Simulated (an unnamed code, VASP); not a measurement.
One calculation of Sn, two programs

```
Sn
1.0
     0.00000    3.28405    3.28405
     3.28405    0.00000    3.28405
     3.28405    3.28405    0.00000
Sn
2
Direct
  0.50000 0.50000 0.50000
  0.75000 0.75000 0.75000
```

Alike in both runs: task single point; functional r2SCAN; k mesh 8 × 8 × 8; no spin polarisation.

|  | VASP | unnamed code |
| --- | --- | --- |
| version | VASP 6.6.1 | unnamed code |
| potentials or method | VASP PAW PBE potentials, release 64 (Sn_d) | plane waves (500 eV) with PAW, scalar-relativistic |
| plane-wave cutoff (eV) | 520 | 500 |
| occupations | methfessel-paxton of order 1, width 0.3 eV | cold, width 0.3 eV |
| valence electrons in the cell | 28 | 28 |

```tsv
	VASP	unnamed code	unnamed code less VASP
pressure (GPa)	-0.1	0.0	+0.04
```

VASP's potentials were made for PBE, not for r2SCAN.

Cost of the runs:

|  | VASP | unnamed code |
| --- | --- | --- |
| wall time | not given | 3.2 s |
| run on | 1 core | 2 threads |
| processor | Intel Xeon Platinum 8259CL (Skylake/Cascade Lake) | Arm Neoverse V1 |
| launch command | `mpirun -np 1 vasp_std > vasp.out` | `dft run input.yaml --threads 2 --pin off --max-ram 5120MiB --backend cpu --events-out ev --progress --plain --runs-dir out` |

Each run was timed once on a shared host, so it is rough. A time includes anything else that the run computed. The unnamed code was a development build. These times show the scale of the cost.
